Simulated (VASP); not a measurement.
Set up this calculation in VASP 6.6.1, as the native input.

```
Task                            : G0W0 quasiparticle levels
Functional                      : PBE
Potentials or basis             : VASP PAW PBE potentials, release 64 (Ca_sv_GW, Se_GW)
Cutoff                          : 500 eV
k mesh                          : 4 × 4 × 4
Occupations                     : gaussian, width 0.01 eV
Spin                            : no spin polarisation
Dipole correction               : no
GW scheme                       : G0W0
GW iterations                   : 1
Cutoff of the response function : 150
Frequency points                : 96
Empty bands                     : 69
Further INCAR settings          : ALGO = EVGW0; EDIFF = 1e-08; NBANDS = 77
```

The system is CaSe.

```
CELL_PARAMETERS angstrom
0.00000 2.96754 2.96754
2.96754 0.00000 2.96754
2.96754 2.96754 0.00000
ATOMIC_POSITIONS crystal
Ca 0.00000 0.00000 0.00000
Se 0.50000 0.50000 0.50000
```

The input as run:

POSCAR

```
CaSe
1.0
    0.0000000000      2.9675351259      2.9675351259
    2.9675351259      0.0000000000      2.9675351259
    2.9675351259      2.9675351259      0.0000000000
Ca Se
1 1
Direct
    0.0000000000      0.0000000000      0.0000000000
    0.5000000000      0.5000000000      0.5000000000
```

INCAR.step1

```
SYSTEM = CaSe
PREC = Accurate ; ENCUT = 500
EDIFF = 1E-8 ; ISMEAR = 0
SIGMA = 0.01 ; LREAL = .FALSE.
LASPH = .TRUE. ; NELM = 60
ALGO = Normal ; LWAVE = .TRUE.
LCHARG = .FALSE. ; GGA = PE
```

INCAR.step2

```
SYSTEM = CaSe
PREC = Accurate ; ENCUT = 500
EDIFF = 1E-8 ; ISMEAR = 0
SIGMA = 0.01 ; LREAL = .FALSE.
LASPH = .TRUE. ; NELM = 1
ALGO = Exact ; LWAVE = .TRUE.
LCHARG = .FALSE. ; GGA = PE
NBANDS = 77 ; LOPTICS = .TRUE.
ISTART = 1
```

INCAR.step3

```
SYSTEM = CaSe
PREC = Accurate ; ENCUT = 500
EDIFF = 1E-8 ; ISMEAR = 0
SIGMA = 0.01 ; LREAL = .FALSE.
LASPH = .TRUE. ; ALGO = EVGW0
LWAVE = .FALSE. ; LCHARG = .FALSE.
GGA = PE ; NELMGW = 1
NBANDS = 77 ; ENCUTGW = 150.0
NOMEGA = 96 ; PRECFOCK = Fast
ISTART = 1 ; NBANDSGW = 16
OMEGAMAX = 20
```

KPOINTS

```
Automatic mesh
0
G
  4 4 4
  0 0 0
```

Potentials or basis: VASP PAW PBE potentials, release 64 (Ca_sv_GW, Se_GW).

Run with:

```console
$ cat potpaw_PBE.64/Ca_sv_GW/POTCAR potpaw_PBE.64/Se_GW/POTCAR > POTCAR
$ cp INCAR.step1 INCAR
$ mpirun -np 1 vasp_std > vasp.out
$ cp INCAR.step2 INCAR
$ mpirun -np 1 vasp_std > vasp.out
$ cp INCAR.step3 INCAR
$ mpirun -np 1 vasp_std > vasp.out
```

It gave:

| Quantity | Value |
| --- | --- |
| Quasiparticle gap | 3.60 eV |
| Least direct quasiparticle gap | 4.49 eV |
| Band gap of the starting levels on the mesh | 2.05 eV |
| Least direct gap of the starting levels on the mesh | 2.97 eV |

Caveat: the k points lie up to 0.46 Å⁻¹ apart; bands, screening cutoff and mesh are small and nothing is extrapolated, so the quasiparticle values aren't converged.

It took 88 s on 1 thread of Intel(R) Xeon(R) 6975P-C (Granite Rapids), on a shared host, peak memory 0.56 GiB.
